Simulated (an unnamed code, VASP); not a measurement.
Given: the input of a run of the unnamed code on SnSe.

input.yaml

```yaml
crystal:
  lattice:
    - [0.0, 3.01, 3.01]
    - [3.01, 0.0, 3.01]
    - [3.01, 3.01, 0.0]
  atoms:
    - { symbol: Sn, position: [0.0, 0.0, 0.0] }
    - { symbol: Se, position: [0.5, 0.5, 0.5] }
hamiltonian:
  xc: { exchange: pbe, correlation: pbe, exx: { coeff: 0.25, omega: 0.1 } }
  pseudopotentials: { kind: paw }
kpoints:
  mp_grid: { grid: [4, 4, 4] }
scf:
  occupations: { method: fermi_dirac, width: 0.05 }
output:
  forces: true
  stress: true
  eigenvalues: true
```

Potentials or basis: unnamed-code PAW.

Command:

```sh
$ dft run input.yaml --threads 2 --pin off --max-ram 5632MiB --backend cpu --events-out ev --progress --plain --runs-dir out
```

Problem. Set up the same calculation for VASP 6.6.1. Potentials there: VASP PAW PBE potentials, release 64 (Sn_d, Se).

Solution. As run (the cutoff follows the program's own potentials):

Contents of POSCAR:

```
SnSe
1.0
    0.0000000000      3.0100000000      3.0100000000
    3.0100000000      0.0000000000      3.0100000000
    3.0100000000      3.0100000000      0.0000000000
Sn Se
1 1
Direct
    0.0000000000      0.0000000000      0.0000000000
    0.5000000000      0.5000000000      0.5000000000
```

The input INCAR.step1:

```
SYSTEM = SnSe
PREC = Accurate
ENCUT = 520
EDIFF = 1E-5
ISMEAR = -1
SIGMA = 0.05
LREAL = .FALSE.
LASPH = .TRUE.
NELM = 100
ALGO = Normal
ISIF = 2
LWAVE = .TRUE.
LCHARG = .FALSE.
GGA = PE
NBANDS = 17
```

INCAR.step2

```
SYSTEM = SnSe
PREC = Accurate
ENCUT = 520
EDIFF = 1E-6
ISMEAR = -1
SIGMA = 0.05
LREAL = .FALSE.
LASPH = .TRUE.
NELM = 100
ALGO = Normal
ISIF = 2
LWAVE = .FALSE.
LCHARG = .FALSE.
GGA = PE
LHFCALC = .TRUE.
AEXX = 0.25
HFSCREEN = 0.1
PRECFOCK = Normal
ISTART = 1
NBANDS = 17
```

KPOINTS

```
Automatic mesh
0
G
  4 4 4
  0 0 0
```

Potentials or basis: VASP PAW PBE potentials, release 64 (Sn_d, Se).

The run is started by

```console
$ cat potpaw_PBE.64/Sn_d/POTCAR potpaw_PBE.64/Se/POTCAR > POTCAR
$ cp INCAR.step1 INCAR
$ mpirun -np 1 vasp_std > vasp.out
$ cp INCAR.step2 INCAR
$ mpirun -np 1 vasp_std > vasp.out
```

Both were run:

|  | VASP | unnamed code | unnamed code less VASP |
| --- | --- | --- | --- |
| gap on the k mesh at the Fermi level (eV) | 0.65 | 0.59 | -0.063 |
| least direct gap on the mesh (eV) | 0.65 | 0.59 | -0.063 |
| pressure (GPa) | -2.2 | -1.9 | +0.21 |

VASP's potentials were made for PBE, not for PBE-based screened hybrid. VASP's potentials hold 20 valence electrons a cell and the unnamed code's 30, so a difference there can come from the potentials and not from the codes.

The k mesh is coarse, so the values compare programs but aren't converged.

Cost of the runs:

- unnamed code: 9.8 s of wall time on 2 threads of an Intel Xeon 6975P-C (Granite Rapids), started by `dft run input.yaml --threads 2 --pin off --max-ram 5632MiB --backend cpu --events-out ev --progress --plain --runs-dir out`.

Each run was timed once on a host shared with other jobs, which can slow it. A time includes anything else that the run computed. The unnamed code was a development build. These times show the scale of the cost.
